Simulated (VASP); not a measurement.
A run of VASP 6.6.1 is set up as follows.

File INCAR:

```
SYSTEM = Ti2SnTe3
PREC = Accurate
ENCUT = 520
EDIFF = 1E-6
ISMEAR = 0
SIGMA = 0.1
LREAL = .FALSE.
LASPH = .TRUE.
NELM = 60
ALGO = Normal
ISIF = 2
LWAVE = .FALSE.
LCHARG = .TRUE.
GGA = PE
LELF = .TRUE.
LVHAR = .TRUE.
NBANDS = 37
```

KPOINTS

```
Automatic mesh
0
G
  12 12 12
  0 0 0
```

POSCAR

```
Ti2SnTe3
1.0
   -2.1399323596      2.1399323596      9.9793031312
    2.1399323596     -2.1399323596      9.9793031312
    2.1399323596      2.1399323596     -9.9793031312
Ti Sn Te
2 1 3
Direct
    0.7500000000      0.2500000000      0.5000000000
    0.2500000000      0.7500000000      0.5000000000
    0.5000000000      0.5000000000      0.0000000000
    0.6633029004      0.6633029004      0.0000000000
    0.3366970996      0.3366970996      0.0000000000
    0.0000000000      0.0000000000      0.0000000000
```

Potentials or basis: VASP PAW PBE potentials, release 64 (Ti_sv, Sn_d, Te).

The run is started by

```bash
$ cat potpaw_PBE.64/Ti_sv/POTCAR potpaw_PBE.64/Sn_d/POTCAR potpaw_PBE.64/Te/POTCAR > POTCAR
$ mpirun -np 1 vasp_std > vasp.out
```

(1) Predict the largest force.

(2) Estimate the band gap on the k mesh.

(3) Estimate the pressure.

Results:

(1) 0.010 eV/Å.

(2) zero (bands 28 and 29 overlap by 0.75 eV).

(3) 0.0 GPa.

Caveat: spin-orbit coupling is left out, which moves the levels of the heavy elements.

Time and hardware: the PBE single point behind this (6 atoms in its input) needed 54 min (wall time) on one MPI rank of Intel Xeon 6975P-C (Granite Rapids). The host was shared with other jobs.
